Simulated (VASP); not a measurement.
# Cl2 in VASP: single point with r2SCAN

Aim: the single point of Cl2 with r2SCAN.

Everything below comes from runs of VASP 6.6.1. Logs are shortened: lines on timing, memory, paths and dates and some standing lists are left out, and cuts for length are marked.

### Step 1. The cell of the first run

The cell holds a molecule in a box, 2 atoms: a = 12.000 Å, b = 12.300 Å, c = 12.600 Å, α = 90.00°, β = 90.00°, γ = 90.00°.

### Step 2. Single point, r2SCAN

POSCAR reads:

```
Cl
1.0
   12.0000000000      0.0000000000      0.0000000000
    0.0000000000     12.3000000000      0.0000000000
    0.0000000000      0.0000000000     12.6000000000
Cl
2
Direct
    0.5000000000      0.5000000000      0.4209792446
    0.5000000000      0.5000000000      0.5790207554
```

INCAR.step1 reads:

```
  PREC = Accurate
  ENCUT = 440
  ISMEAR = -1
  SIGMA = 0.01
  LREAL = F
  LASPH = T
  NELM = 120
  NBANDS = 14
  GGA = PE
  ALGO = Normal
  EDIFF = 1E-5
  LWAVE = T
  LCHARG = F
  GGA_COMPAT = F
  NELMDL = -8
```

INCAR.step2 reads:

```
  PREC = Accurate
  ENCUT = 440
  EDIFF = 1E-6
  ISMEAR = -1
  SIGMA = 0.01
  LREAL = F
  LASPH = T
  NELM = 120
  ALGO = Normal
  ISIF = 2
  LWAVE = F
  LCHARG = T
  METAGGA = R2SCAN
  LMIXTAU = T
  LELF = T
  LVHAR = T
  NBANDS = 14
  ISTART = 1
  GGA_COMPAT = F
```

KPOINTS reads:

```
Automatic mesh
0
Gamma
  1 1 1
```

Potentials or basis: VASP PAW PBE potentials, release 64 (Cl).

The run is started by

```bash
$ cat potpaw_PBE.64/Cl/POTCAR > POTCAR
$ cp INCAR.step1 INCAR
$ mpirun -np 1 vasp_gam > vasp.out
$ cp INCAR.step2 INCAR
$ mpirun -np 1 vasp_gam > vasp.out
```

OUTCAR:

```text
PREC = Accurate
   ENCUT = 440
   EDIFF = 1E-6
   ISMEAR = -1
   LREAL = F
   LASPH = T
   NELM = 120
   ISIF = 2
   METAGGA = R2SCAN
   ISTART = 1

 ion  position               nearest neighbor table
   1  0.500  0.500  0.421-   2 1.99
   2  0.500  0.500  0.579-   1 1.99

  LATTYP: Found a simple orthorhombic cell.
 ALAT       =    12.0000000000
 B/A-ratio  =     1.0250000000
 C/A-ratio  =     1.0500000000

  Lattice vectors:

 A1 = (  12.0000000000,   0.0000000000,   0.0000000000)
 A2 = (   0.0000000000,  12.3000000000,   0.0000000000)
 A3 = (   0.0000000000,   0.0000000000,  12.6000000000)

Analysis of symmetry for initial positions (statically):
=====================================================================
 Subroutine PRICEL returns:
 Original cell was already a primitive cell.

 Routine SETGRP: Setting up the symmetry group for a
 simple orthorhombic supercell.

 Subroutine GETGRP returns: Found  8 space group operations
 (whereof  8 operations were pure point group operations)
 out of a pool of  8 trial point group operations.

The static configuration has the point symmetry D_2h.

Analysis of symmetry for dynamics (positions and initial velocities):
=====================================================================
 Subroutine PRICEL returns:
 Original cell was already a primitive cell.

 Routine SETGRP: Setting up the symmetry group for a
 simple orthorhombic supercell.

 Subroutine GETGRP returns: Found  8 space group operations
 (whereof  8 operations were pure point group operations)
 out of a pool of  8 trial point group operations.

The dynamic configuration has the point symmetry D_2h.

 Subroutine INISYM returns: Found  8 space group operations
 (whereof  8 operations are pure point group operations),
 and found     1 'primitive' translations

----------------------------------------------------------------------------------------

                                     Primitive cell

  volume of cell :    1859.7600

  direct lattice vectors                    reciprocal lattice vectors
    12.000000000  0.000000000  0.000000000     0.083333333  0.000000000  0.000000000
     0.000000000 12.300000000  0.000000000     0.000000000  0.081300813  0.000000000
     0.000000000  0.000000000 12.600000000     0.000000000  0.000000000  0.079365079

  length of vectors
    12.000000000 12.300000000 12.600000000     0.083333333  0.081300813  0.079365079

  position of ions in fractional coordinates (direct lattice)
     0.500000000  0.500000000  0.420979245
     0.500000000  0.500000000  0.579020755

  ion indices of the primitive-cell ions
   primitive index   ion index
                 1           1
                 2           2

----------------------------------------------------------------------------------------

 KPOINTS: Automatic mesh

Automatic generation of k-mesh.
 Grid dimensions read from file:
 generate k-points for:    1    1    1

 Generating k-lattice:

  Cartesian coordinates                     Fractional coordinates (reciprocal lattice)
     0.083333333  0.000000000  0.000000000     1.000000000  0.000000000  0.000000000
     0.000000000  0.081300813  0.000000000     0.000000000  1.000000000  0.000000000
     0.000000000  0.000000000  0.079365079     0.000000000  0.000000000  1.000000000

  Length of vectors
     0.083333333  0.081300813  0.079365079

  Shift w.r.t. Gamma in fractional coordinates (k-lattice)
     0.000000000  0.000000000  0.000000000

 Subroutine IBZKPT returns following result:
 ===========================================

 Found      1 irreducible k-points:

 Following reciprocal coordinates:
            Coordinates               Weight
  0.000000  0.000000  0.000000      1.000000
   k-points           NKPTS =      1   k-points in BZ     NKDIM =      1   number of bands    NBANDS=     14
   number of dos      NEDOS =    301   number of ions     NIONS =      2
   total plane-waves  NPLWV = 635040
   dimension x,y,z NGX =    84 NGY =   84 NGZ =   90
   dimension x,y,z NGXF=   168 NGYF=  168 NGZF=  180
   ions per type =               2
   NGX,Y,Z   is equivalent  to a cutoff of  11.64, 11.35, 11.87 a.u.
   NGXF,Y,Z  is equivalent  to a cutoff of  23.27, 22.71, 23.75 a.u.
 SYSTEM =  unknown system
   PREC   = accura    normal or accurate (medium, high low for compatibility)
   ISTART =      1    job   : 0-new  1-cont  2-samecut
   ICHARG =      0    charge: 1-file 2-atom 10-const
   ISPIN  =      1    spin polarized calculation?
   LNONCOLLINEAR =      F non collinear calculations
   LSORBIT =      F    spin-orbit coupling
   LASPH  =      T    aspherical Exc in radial PAW
   ENCUT  =  440.0 eV  32.34 Ry    5.69 a.u.  20.52 21.04 21.55*2*pi/ulx,y,z
   NELM   =    120;   NELMIN=  2; NELMDL=  0     # of ELM steps
   EDIFF  = 0.1E-05   stopping-criterion for ELM
   LREAL  =      F    real-space projection
   EDIFFG = 0.1E-04   stopping-criterion for IOM
   NSW    =      0    number of steps for IOM
   IBRION =     -1    ionic relax: 0-MD 1-quasi-New 2-CG
   NFREE  =      0    steps in history (QN), initial steepest desc. (CG)
   ISIF   =      2    stress and relaxation
   ISYM   =      2    0-nonsym 1-usesym 2-fastsym
   POTIM  = 0.5000    time-step for ionic-motion
   TEBEG  =    0.0;   TEEND  =   0.0 temperature during run
   PSTRESS=    0.0 pullay stress
   NELECT =      14.0000    total number of electrons
   NUPDOWN=      -1.0000    fix difference up-down
   EMIN   =  10.00;   EMAX   =-10.00  energy-range for DOS
   EFERMI =   0.00;   METHOD = LEGACY
   ISMEAR =    -1;   SIGMA  =   0.01  broadening in eV -4-tet -1-fermi 0-gaus
   EFERMI_NEDOS =   21; number of points for ismear=-14 and -15
   IALGO  =     38    algorithm
   IMIX   =      4    mixing-type and parameters
     AMIX     =   0.40;   BMIX     =  1.00
     AMIX_MAG =   1.60;   BMIX_MAG =  1.00
  volume/ion in A,a.u.               =     929.88      6275.14
  Fermi-wavevector in a.u.,A,eV,Ry     =   0.320847  0.606314  1.400625  0.102943
  Thomas-Fermi vector in A             =   1.207823
   LORBIT       =      0    0 simple, 1 ext, 2 COOP (PROOUT), +10 PAW based schemes
   METAGGA = R2SCAN    functional components
   LHFCALC =     F    Hartree Fock is set to
   AEXX    =    0.0000 exact exchange contribution
   IVDW    =     0    specifies the selected vdW correction
   LEPSILON=     F    determine dielectric tensor
   LRPA    =     F    only Hartree local field effects (RPA)
 non-spin polarized calculation
  energy-cutoff  :      440.00
  volume of cell :     1859.76
 maximum number of plane-waves:     19491
 NGX is ok and might be reduce to    84

 number of electron      14.0000000 magnetization

 Free energy of the ion-electron system (eV)
  ---------------------------------------------------
  ext. energy  EPLUGINS =         0.00000000
  ---------------------------------------------------
  free energy    TOTEN  =       -12.08791817 eV

  energy without entropy =      -12.08791817  energy(sigma->0) =      -12.08791817

 E-fermi :  -7.1079     XC(G=0):  -0.3580

 val. band max:       -7.4049312400   @ k =   0.0000   0.0000   0.0000
 cond. band min:      -3.9248722557   @ k =   0.0000   0.0000   0.0000
 fundamental gap:      3.4800589843
 Fermi energy:        -7.1079474994

 k-point     1 :       0.0000    0.0000    0.0000
  band No.  band energies     occupation
      1     -24.3752      2.00000
      2     -19.9119      2.00000
      3     -12.2172      2.00000
      4     -10.1906      2.00000
      5     -10.1906      2.00000
      6      -7.4050      2.00000
      7      -7.4049      2.00000
      8      -3.9249      0.00000
      9       0.0791      0.00000
     10       0.9519      0.00000
     11       1.0775      0.00000
     12       1.1103      0.00000
     13       1.1109      0.00000
     14       1.1594      0.00000

------------------------ aborting loop because EDIFF is reached ----------------------------------------

  FORCE on cell =-STRESS in cart. coord.  units (eV):
  Direction    XX          YY          ZZ          XY          YZ          ZX
  --------------------------------------------------------------------------------------
  -------------------------------------------------------------------------------------
  Total       -0.0413273     -0.0407752     -0.4848159     -0.0000000      0.0000000      0.0000000
  in kB       -0.0356033     -0.0351277     -0.4176674     -0.0000000      0.0000000      0.0000000
  external PRESSURE =      -0.1627995 kB  Pullay stress =       0.0000000 kB

 VOLUME and BASIS-vectors are now :
 -----------------------------------------------------------------------------
  energy-cutoff  :      440.00
  volume of cell :     1859.76
      direct lattice vectors                 reciprocal lattice vectors
    12.000000000  0.000000000  0.000000000     0.083333333  0.000000000  0.000000000
     0.000000000 12.300000000  0.000000000     0.000000000  0.081300813  0.000000000
     0.000000000  0.000000000 12.600000000     0.000000000  0.000000000  0.079365079

 POSITION                                       TOTAL-FORCE (eV/Angst)
 -----------------------------------------------------------------------------------
      6.00000      6.15000      5.30434         0.000000      0.000000      0.222311
      6.00000      6.15000      7.29566         0.000000      0.000000     -0.222311
 -----------------------------------------------------------------------------------
    total drift:                                0.000000     -0.000000      0.000000

  FREE ENERGIE OF THE ION-ELECTRON SYSTEM (eV)
  ---------------------------------------------------
  free  energy   TOTEN  =       -12.0879181681 eV

  energy  without entropy=      -12.0879181681  energy(sigma->0) =      -12.08791817
```

Wall time 7.3 min (1 thread of Intel Xeon 8481C, shared host); peak memory 1.3 GiB.

Results:

| Property | Result |
| --- | --- |
| Free energy | -12.0879 eV |
| Largest force | 0.222 eV/Å |
| Gap between the frontier levels | 3.48 eV |

Forces in eV/Å, atoms in the order of the input:
```
Cl   0.000  0.000  0.222
Cl   0.000  0.000 -0.222
```

Caveat: the PAW data sets were made with another functional, which shifts forces and pressure a little.
